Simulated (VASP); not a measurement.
Pd, 1 atom in the cell. Symmetry: Fm-3m, No. 225, cubic system. Conventional cell: a = 3.893 Å, b = 3.893 Å, c = 3.893 Å, α = 90.00°, β = 90.00°, γ = 90.00°. Pd (site symmetry m-3m) has 12 Pd at 2.75 Å within 3.6 Å. 

```yaml
Program: VASP 6.6.1
Task: single point
Functional: RPBE
Potentials_or_basis: VASP PAW PBE potentials, release 64 (Pd)
Cutoff: 500 eV
k_mesh: 8 × 8 × 8
Occupations: gaussian, width 0.1 eV
Spin: no spin polarisation
Dipole_correction: no
Further_INCAR_settings: ALGO = Normal; EDIFF = 1e-06; NBANDS = 11
```

Potentials or basis: VASP PAW PBE potentials, release 64 (Pd).

Command:

```sh
$ cat potpaw_PBE.64/Pd/POTCAR > POTCAR
$ mpirun -np 1 vasp_std > vasp.out
```

Hardware: 1 thread of Intel(R) Xeon(R) Processor (Emerald Rapids) (shared host).

Task: How long does it take, and how much memory?

Result: Run time: 8.1 s on 1 thread of Intel(R) Xeon(R) Processor (Emerald Rapids) (shared host), peak memory 0.12 GiB. Counts: scf iterations 11, k points 29.
